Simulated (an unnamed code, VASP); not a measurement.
Ba2C in VASP and in the unnamed code

File INCAR:

```
SYSTEM = Ba2C
PREC = Accurate
ENCUT = 520
EDIFF = 1E-8
ISMEAR = -1
SIGMA = 0.05
LREAL = .False.
LASPH = .True.
NELM = 120
ALGO = Normal
ISIF = 2
LWAVE = .False.
LCHARG = .False.
GGA = PE
LEFG = .True.
NBANDS = 19
GGA_COMPAT = .False.
```

File KPOINTS:

```
Automatic mesh
0
Gamma
  10 10 10
  0 0 0
```

File POSCAR:

```
Ba2C
1.0
    0.0000000000      3.5195247499      3.5195247499
    3.5195247499      0.0000000000      3.5195247499
    3.5195247499      3.5195247499      0.0000000000
C Ba
1 2
Direct
    0.0000000000      0.0000000000      0.0000000000
    0.2500000000      0.2500000000      0.2500000000
    0.7500000000      0.7500000000      0.7500000000
```

Input for the unnamed code:

```yaml
crystal:
  lattice:
    - [0.0, 3.5195247499, 3.5195247499]
    - [3.5195247499, 0.0, 3.5195247499]
    - [3.5195247499, 3.5195247499, 0.0]
  atoms:
    - { symbol: C, position: [0.0, 0.0, 0.0] }
    - { symbol: Ba, position: [0.25, 0.25, 0.25] }
    - { symbol: Ba, position: [0.75, 0.75, 0.75] }
kpoints:
  mp_grid: { grid: [10, 10, 10] }
  band_path:
    path:
      - [0.0, 0.0, 0.0]
      - [0.5, 0.0, 0.5]
      - [0.625, 0.25, 0.625]
      - [0.375, 0.375, 0.75]
      - [0.0, 0.0, 0.0]
      - [0.5, 0.5, 0.5]
      - [0.5, 0.25, 0.75]
      - [0.5, 0.0, 0.5]
    npoints: 8
scf:
  occupations: { method: fermi_dirac, width: 0.05 }
hamiltonian:
  xc: pbe
  pseudopotentials: { kind: all_electron, datasets: crystal }
output:
  forces: true
  stress: true
  eigenvalues: true
  efg: { contact_densities: true }
```

Alike in both runs: task electric field gradients; functional PBE; k mesh 10 × 10 × 10; occupations fermi-dirac, width 0.05 eV; no spin polarisation.

|  | VASP | unnamed code |
| --- | --- | --- |
| version | VASP 6.6.1 | unnamed code |
| potentials or method | VASP PAW PBE potentials, release 64 (C, Ba_sv), cutoff 520 eV | all-electron PAW with datasets made for the crystal, scalar-relativistic |

The unnamed code gave:

| Property | Result |
| --- | --- |
| pressure (GPa) | 0.0 |

**Question.** Estimate VASP's values.

**Answer.** Pressure (GPa): 1.2.

The unnamed code ran all-electron here, and VASP with PAW potentials.

Neither program's run includes spin-orbit coupling.

Run times:

|  | VASP | unnamed code |
| --- | --- | --- |
| wall time | not given | 25 s |
| run on | 1 core | 1 thread |
| processor | Intel Xeon 8259CL | not recorded |
| launch command | `mpirun -np 1 vasp_std > vasp.out` | `dft run input.yaml --threads 1 --pin off --max-ram 3072MiB --backend cpu --events-out ev --progress --plain --runs-dir out` |

Each run was timed once on a host shared with other jobs, which can slow it. A run may also have computed things that aren't shown. The unnamed code was a development build. These times show the scale of the cost.
